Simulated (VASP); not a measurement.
# CO2 (P-3m1) in VASP: further runs, part 2 of 2

VASP 6.6.1. The steps go on from the part before.

### 3 Relaxation of cell and atoms, PBEsol

This run uses another cell than the first one, of 8.99 Å³/atom.

INCAR

```
SYSTEM = CO2
PREC = Accurate
ENCUT = 600
EDIFF = 1E-7
ISMEAR = 0
SIGMA = 0.02
LREAL = .False.
LASPH = .True.
NELM = 120
ALGO = Normal
ISIF = 3
LWAVE = .False.
LCHARG = .False.
GGA = PS
IBRION = 2
NSW = 50
EDIFFG = -0.01
GGA_COMPAT = .False.
NELMIN = 4
```

KPOINTS

```
Automatic mesh
0
Gamma
  9 9 5
  0 0 0
```

POSCAR

```
CO2
1.0
    2.6900000000      0.0000000000      0.0000000000
   -1.3450000000      2.3296083362      0.0000000000
    0.0000000000      0.0000000000      4.3040000000
C O
1 2
Direct
    0.0000000000      0.0000000000      0.0000000000
    0.3333333333      0.6666666667      0.2500000000
    0.6666666667      0.3333333333      0.7500000000
```

Potentials or basis: VASP PAW PBE potentials, release 64 (C, O).

On the command line:

```sh
$ cat potpaw_PBE.64/C/POTCAR potpaw_PBE.64/O/POTCAR > POTCAR
$ mpirun -np 1 vasp_std > vasp.out
```

OUTCAR:

```text
SYSTEM = CO2
   PREC = Accurate
   ENCUT = 600
   EDIFF = 1E-7
   ISMEAR = 0
   LREAL = .False.
   LASPH = .True.
   NELM = 120
   ISIF = 3
   GGA = PS
   IBRION = 2
   NSW = 50
   EDIFFG = -0.01
   NELMIN = 4

 ion  position               nearest neighbor table
   1  0.000  0.000  0.000-   2 1.89   3 1.89   3 1.89   2 1.89   3 1.89   2 1.89
   2  0.333  0.667  0.250-   1 1.89   1 1.89   1 1.89
   3  0.667  0.333  0.750-   1 1.89   1 1.89   1 1.89

  LATTYP: Found a hexagonal cell.
 ALAT       =     2.6900000000
 C/A-ratio  =     1.6000000000

  Lattice vectors:

 A1 = (   2.6900000000,   0.0000000000,   0.0000000000)
 A2 = (  -1.3450000000,   2.3296083362,   0.0000000000)
 A3 = (   0.0000000000,   0.0000000000,   4.3040000000)

Analysis of symmetry for initial positions (statically):
[... 658 lines left out ...]

 number of electron      15.9999994 magnetization

------------------------ aborting loop because EDIFF is reached ----------------------------------------
[... 69 lines left out ...]
--------------------------------------- Ionic step       35  -------------------------------------------

 number of electron      15.9999994 magnetization

 Free energy of the ion-electron system (eV)
  ---------------------------------------------------
  ext. energy  EPLUGINS =         0.00000000
  ---------------------------------------------------
  free energy    TOTEN  =       -19.34642545 eV

  energy without entropy =      -19.34642545  energy(sigma->0) =      -19.34642545

 E-fermi :   2.6849     XC(G=0): -11.2795

 val. band max:        2.4938987285   @ k =   0.2222   0.2222   0.0000
 cond. band min:       7.2515410269   @ k =   0.4444   0.0000   0.2000
 fundamental gap:      4.7576422984
 Fermi energy:         2.6849111575

 k-point     1 :       0.0000    0.0000    0.0000
  band No.  band energies     occupation
      1     -22.2425      2.00000
      2     -16.6428      2.00000
      3      -4.5269      2.00000
      4       0.7435      2.00000
      5       0.7435      2.00000
      6       1.7384      2.00000
      7       1.9679      2.00000
      8       1.9679      2.00000
      9       8.7777      0.00000
     10       8.7931      0.00000
     11       9.6821      0.00000
     12       9.6821      0.00000
[... 375 lines left out ...]
  FREE ENERGIE OF THE ION-ELECTRON SYSTEM (eV)
  ---------------------------------------------------
  free  energy   TOTEN  =       -19.3464254457 eV

  energy  without entropy=      -19.3464254457  energy(sigma->0) =      -19.34642545

 reached required accuracy - stopping structural energy minimisation
```

It took 3.5 min on 1 thread of Intel Xeon 8481C, shared host; peak memory 0.17 GiB.

Results:

```
Free energy                           : -19.3464 eV
Relaxed volume                        : 7.71 Å³/atom
Relaxed cell                          : a = 2.349 Å, b = 2.349 Å, c = 4.839 Å, α = 90.00°, β = 90.00°, γ = 120.00°
Space group after relaxing (to 0.1 Å) : P-3m1 (No. 164)
Energy gained by relaxing             : 929.7 meV/atom
Ionic steps                           : 35
Pressure after relaxing               : 0.0 GPa
Largest force after relaxing          : 0.009 eV/Å
Band gap on the k mesh                : 4.76 eV (least direct gap 5.20 eV)
```

Forces on the atoms (eV/Å):
```
C    0.000  0.000  0.000
O    0.000  0.000  0.009
O    0.000  0.000 -0.009
```

Stress tensor (GPa, compression positive):
```
-0.13  0.00  0.00
 0.00 -0.13  0.00
 0.00  0.00  0.20
```

The path:
```
step  energy change (eV)  largest force (eV/Å)  pressure (GPa)  volume (Å³)
   1              0.0000                4.5903          -52.63        26.97
   2             -1.5320                6.7741           78.57        17.01
   3             -2.4940                0.0867           -8.59        19.93
   4             -2.5006                0.3883           -5.07        19.74
   5             -2.5011                0.5987           -2.59        19.61
   6             -2.6041                0.7175           17.40        18.59
   7             -2.6369                0.2630           10.05        18.92
   8             -2.6861                0.8755           -0.16        19.78
   9             -2.6907                1.1297           -3.94        20.15
  10             -2.7206                0.7701           -3.41        20.43
  11             -2.7541                0.0192           -1.70        21.00
  12             -2.7573                0.3122           -0.74        21.26
  13             -2.7720                0.1773            0.17        21.48
  14             -2.7823                0.0569            2.11        21.86
  15             -2.7823                0.0728            2.24        21.89
  16             -2.7851                0.1322            0.76        22.19
  17             -2.7866                0.2142           -1.30        22.64
  18             -2.7881                0.0157           -0.62        22.85
  19             -2.7881                0.0231           -0.60        22.85
  20             -2.7886                0.0349            0.11        22.85
  21             -2.7886                0.0422            0.56        22.86
  22             -2.7887                0.0427            0.18        22.91
  23             -2.7888                0.0233            0.28        22.89
  24             -2.7888                0.0244            0.01        22.93
  25             -2.7888                0.0257           -0.21        22.96
  26             -2.7889                0.0034           -0.10        22.97
  27             -2.7889                0.0114           -0.07        22.98
  28             -2.7889                0.0093            0.07        22.98
  29             -2.7889                0.0041            0.44        23.00
  30             -2.7889                0.0062            0.30        22.99
  31             -2.7889                0.0204            0.11        23.03
  32             -2.7889                0.0294            0.04        23.04
  33             -2.7890                0.0232           -0.04        23.07
  34             -2.7890                0.0110           -0.20        23.12
  35             -2.7890                0.0088           -0.02        23.13
```

Final structure:
```
C O
1.0
     2.34928    0.00000    0.00000
    -1.17464    2.03454    0.00000
     0.00000    0.00000    4.83882
C O
1 2
Direct
  0.00000 0.00000 0.00000
  0.33333 0.66667 0.18066
  0.66667 0.33333 0.81934
```

Levels at points of the mesh, in eV from the valence-band top:
| k point | band 5 | band 6 | band 7 | band 8 | band 9 | band 10 | band 11 | band 12 |
| --- | --- | --- | --- | --- | --- | --- | --- | --- |
| (0.00, 0.00, 0.00) | -1.75 | -0.76 | -0.53 | -0.53 | 6.28 | 6.30 | 7.19 | 7.19 |

Caveat: the PAW data sets were made with another functional, which shifts forces and pressure a little. A k mesh can miss the band edges.
